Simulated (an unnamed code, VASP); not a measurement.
BaTiO3 in VASP and in the unnamed code

```
Ba Ti O
1.0
     3.98642    0.00000    0.00000
     0.00000    3.98642    0.00000
     0.00000    0.00000    4.00456
Ba Ti O
1 1 3
Direct
  0.00000 0.00000 0.00000
  0.50000 0.50000 0.48200
  0.50000 0.50000 0.01600
  0.50000 0.00000 0.51500
  0.00000 0.50000 0.51500
```

Change from the starting cell: volume scaled by 0.99, PAW files.

Alike in both runs: task electric field gradients; functional PBEsol; k mesh 7 × 7 × 7; occupations fermi-dirac, width 0.08 eV; no spin polarisation.

|  | VASP | unnamed code |
| --- | --- | --- |
| version | VASP 6.6.1 | unnamed code |
| potentials or method | VASP PAW PBE potentials, release 64 (Ba_sv, Ti_sv, O_h) | PAW with the unnamed code's default frozen-core files, scalar-relativistic |
| plane-wave cutoff (eV) | 1000 | 420 |
| valence electrons in the cell | 40 | 40 |

VASP gave:

* rms of the force components (eV/Å): 0.103
* size of Vzz on the site where it differs most (V/Å²): 2.2

Problem. Estimate the unnamed code's values.

Solution. rms of the force components (eV/Å): 0.105; size of Vzz on the site where it differs most (V/Å²): 1.3.

VASP's potentials were made for PBE, not for PBEsol. Atom by atom the forces differ by 0.011 eV/Å (rms over components). With one functional, cell and mesh, what is left measures potentials, basis and numerics.

Spin-orbit coupling is off throughout.

Run times:

|  | VASP | unnamed code |
| --- | --- | --- |
| wall time | not given | 3.5 s |
| run on | 1 core | 2 threads |
| processor | Intel Xeon Platinum 8375C (Ice Lake) | Intel Xeon 6975P-C (Granite Rapids) |
| launch command | `mpirun -np 1 vasp_std > vasp.out` | `dft run input.yaml --threads 2 --pin off --max-ram 8192MiB --backend cpu --events-out ev --progress --plain --runs-dir out` |

Each run was timed once on a host shared with other jobs, which can slow it. A time includes anything else that the run computed. The unnamed code was a development build.
